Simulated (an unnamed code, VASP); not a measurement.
## Os in VASP and in the unnamed code

```
CELL_PARAMETERS angstrom
4.22104 0.00000 0.00000
-2.11052 3.65552 0.00000
0.00000 0.00000 4.87801
ATOMIC_POSITIONS crystal
Os 0.00000 0.00000 0.25000
Os 0.00000 0.00000 0.75000
Os 0.33333 0.66667 0.75000
Os 0.66667 0.33333 0.25000
```

Alike in both runs: functional PBE; k mesh 12 × 12 × 10; occupations gaussian, width 0.1 eV; no spin polarisation.

The unnamed code relaxed the structure, and its values are those at the end. VASP's run is a single point on that final structure, the one shown.

|  | VASP | unnamed code |
| --- | --- | --- |
| version | VASP 6.6.1 | unnamed code |
| potentials or method | VASP PAW PBE potentials, release 64 (Os) | scalar-relativistic, plane waves, PAW |
| plane-wave cutoff (eV) | 520 | 420 |
| valence electrons in the cell | 32 | 64 |

The unnamed code gave:

```
gap on the k mesh at the Fermi level (eV) : none
pressure (GPa)                            : 0.0
```

Question: Estimate VASP's values.

Answer: gap on the k mesh at the Fermi level (eV): none; pressure (GPa): -0.7.

A gap of «none» marks a metal or a gap that the smearing closes. The functional is the same, so the differences come from potentials, cutoffs and numerics. VASP's potentials hold 32 valence electrons a cell and the unnamed code's 64, so a difference there can come from the potentials and not from the codes.

Spin-orbit coupling is off throughout.
